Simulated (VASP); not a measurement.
Input of a VASP 6.6.1 run:

Contents of INCAR:

```
SYSTEM = Mo3P3H
ALGO     = Normal         ! electronic algorithm
DIPOL    = 0.5 0.5 0.487
EDIFF    = 1E-7           ! SCF threshold, eV
EDIFFG   = -0.03          ! ionic threshold
ENCUT    = 450            ! plane-wave cutoff, eV
GGA      = PS             ! functional
GGA_COMPAT= .False.      
IBRION   = 2              ! ionic algorithm
IDIPOL   = 3            
ISIF     = 2              ! what is computed and relaxed
ISMEAR   = 0              ! smearing method
LASPH    = .True.         ! aspherical terms in the spheres
LCHARG   = .False.        ! write CHGCAR
LDIPOL   = .True.       
LREAL    = .False.        ! projectors in reciprocal space
LWAVE    = .False.        ! write WAVECAR
NELM     = 120            ! most SCF steps
NELMDL   = -8           
NELMIN   = 4            
NSW      = 90             ! ionic steps
PREC     = Accurate       ! precision mode
SIGMA    = 0.1            ! smearing width, eV
```

Contents of KPOINTS:

```
k-points
0
Gamma
  9 9 1
  0 0 0
```

Contents of POSCAR:

```
Mo3P3H
1.0
    3.1741350964      0.0000000000      0.0000000000
    0.0000000000      3.2062346807      0.0000000000
    0.0000000000      0.0000000000     25.4789215959
Mo P H
3 3 1
Selective dynamics
Direct
    0.0000000000      0.5000000000      0.3336090960  F F F
    0.0000000000      0.0000000000      0.4425886174  F F F
    0.0000000000      0.5000000000      0.5501261368  T T T
    0.5000000000      0.0000000000      0.3699356032  F F F
    0.5000000000      0.5000000000      0.4792943051  T T T
    0.5000000000      0.0000000000      0.5907329556  T T T
    0.5000000000      0.0000000000      0.6448953736  T T T
```

Potentials or basis: VASP PAW PBE potentials, release 64 (Mo_sv, P, H).

Run with:

```sh
$ cat potpaw_PBE.64/Mo_sv/POTCAR potpaw_PBE.64/P/POTCAR potpaw_PBE.64/H/POTCAR > POTCAR
$ mpirun -np 1 vasp_std > vasp.out
```

What does it give for the energy gained by relaxing?

6.3 meV/atom.

What does it give for the band gap on the k mesh?

Zero (bands 29 and 30 overlap by 0.94 eV).

Step by step:
| step | energy change (eV) | largest force on free atoms (eV/Å) | pressure (GPa) |
| --- | --- | --- | --- |
| 1 | 0.0000 | 1.1010 | -1.81 |
| 2 | -0.0172 | 1.0504 | -2.07 |
| 3 | -0.0240 | 0.5643 | -1.99 |
| 4 | -0.0361 | 0.1495 | -2.10 |
| 5 | -0.0363 | 0.2178 | -2.12 |
| 6 | -0.0382 | 0.1022 | -2.18 |
| 7 | -0.0383 | 0.1577 | -2.20 |
| 8 | -0.0399 | 0.1344 | -2.26 |
| 9 | -0.0431 | 0.0644 | -2.44 |
| 10 | -0.0432 | 0.0708 | -2.79 |
| 11 | -0.0442 | 0.0084 | -2.62 |

Caveat: the PAW data sets were made with another functional, which shifts forces and pressure a little.

A run of the PBEsol relaxation behind this (7 atoms in its input) needed 19 min of wall time on one MPI rank of Intel Xeon 6975P-C (Granite Rapids). The host was shared, so the time is rough.
